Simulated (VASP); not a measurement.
Input of a VASP 6.6.1 run:

POSCAR

```
TiSi2
1.0
    4.3746400000      0.0000000000      0.0000000000
   -2.1873200000      3.7885500000      0.0000000000
    0.0000000000      0.0000000000      2.5610100000
Ti Si
1 2
Direct
    0.0000000000      0.0000000000      0.0000000000
    0.3333300000      0.6666700000      0.5000000000
    0.6666700000      0.3333300000      0.5000000000
```

The input INCAR.step1:

```
SYSTEM = TiSi2
PREC = Accurate
ENCUT = 520
EDIFF = 1E-5
ISMEAR = -1
SIGMA = 0.05
LREAL = .False.
LASPH = .True.
NELM = 80
ALGO = Normal
ISIF = 2
LWAVE = .True.
GGA = PE
NBANDS = 17
```

Contents of INCAR.step2:

```
SYSTEM = TiSi2
PREC = Accurate
ENCUT = 520
EDIFF = 1E-7
ISMEAR = -1
SIGMA = 0.05
LREAL = .False.
LASPH = .True.
NELM = 80
ALGO = Normal
ISIF = 2
LWAVE = .False.
LCHARG = .True.
GGA = PE
LHFCALC = .True.
AEXX = 0.15
HFSCREEN = 0.2
PRECFOCK = Normal
LELF = .True.
LVHAR = .True.
ISTART = 1
NBANDS = 17
```

File KPOINTS:

```
Automatic mesh
0
Gamma
  4 4 5
  0 0 0
```

Potentials or basis: VASP PAW PBE potentials, release 64 (Ti_sv, Si).

Command:

```sh
$ cat potpaw_PBE.64/Ti_sv/POTCAR potpaw_PBE.64/Si/POTCAR > POTCAR
$ cp INCAR.step1 INCAR
$ mpirun -np 1 vasp_std > vasp.out
$ cp INCAR.step2 INCAR
$ mpirun -np 1 vasp_std > vasp.out
```

(1) Estimate the band gap on the k mesh.

(2) Estimate the pressure.

Answers

(1) zero (bands 10 and 11 overlap by 2.66 eV).

(2) -1.6 GPa.

Caveat: the k points lie up to 0.49 Å⁻¹ apart, too coarse for converged energies and pressures of a metal; the PAW data sets were made with another functional, which shifts forces and pressure a little.

Timing: the VASP run behind this (3 atoms in its input) took 55 min of wall time on one MPI rank of AMD EPYC 7R43 (Zen 3). The host was shared, so the time is rough.
